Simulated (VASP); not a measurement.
Here is a VASP 6.6.1 calculation.

Contents of INCAR:

```
PREC = Accurate ; ENCUT = 600
EDIFF = 1E-7 ; ISMEAR = -1
SIGMA = 0.15 ; LREAL = False
LASPH = True ; NELM = 120
ALGO = Normal ; ISIF = 3
LWAVE = False ; LCHARG = False
IBRION = 2 ; NSW = 80
EDIFFG = -0.001 ; PSTRESS = 100.0
GGA_COMPAT = False ; NELMIN = 4
```

Contents of KPOINTS:

```
regular mesh
0
Gamma
  18 18 10
```

The input POSCAR:

```
Ta2C
1.0
    3.0663678159      0.0000000000      0.0000000000
   -1.5331839079      2.6555524259      0.0000000000
    0.0000000000      0.0000000000      4.8716055635
Ta C
2 1
Direct
    0.3333333333      0.6666666667      0.2536735114
    0.6666666667      0.3333333333      0.7463264886
    0.0000000000      0.0000000000      0.0000000000
```

Potentials or basis: VASP PAW LDA potentials, release 64 (Ta_pv, C).

Command:

```bash
$ cat potpaw_LDA.64/Ta_pv/POTCAR potpaw_LDA.64/C/POTCAR > POTCAR
$ mpirun -np 1 vasp_std > vasp.out
```

(1) Estimate the relaxed cell.

(2) Predict the space group after relaxing (to 0.1 Å).

(3) Estimate the band gap on the k mesh.

(4) What does it give for the relaxed volume?

## Answers

(1) a = 3.047 Å, b = 3.047 Å, c = 4.842 Å, α = 90.00°, β = 90.00°, γ = 120.00°.

(2) P-3m1 (No. 164).

(3) zero (bands 13 and 14 overlap by 0.86 eV).

(4) 12.98 Å³/atom.

Caveat: the cell is relaxed towards a set pressure, so the run minimises the enthalpy, not the energy; spin-orbit coupling is left out, which moves the levels of the heavy elements.

The LDA cell relaxation behind this (3 atoms in its input) took 15 min of wall time on one MPI rank of virtual AMD Turin. The host was shared, so the time is rough.
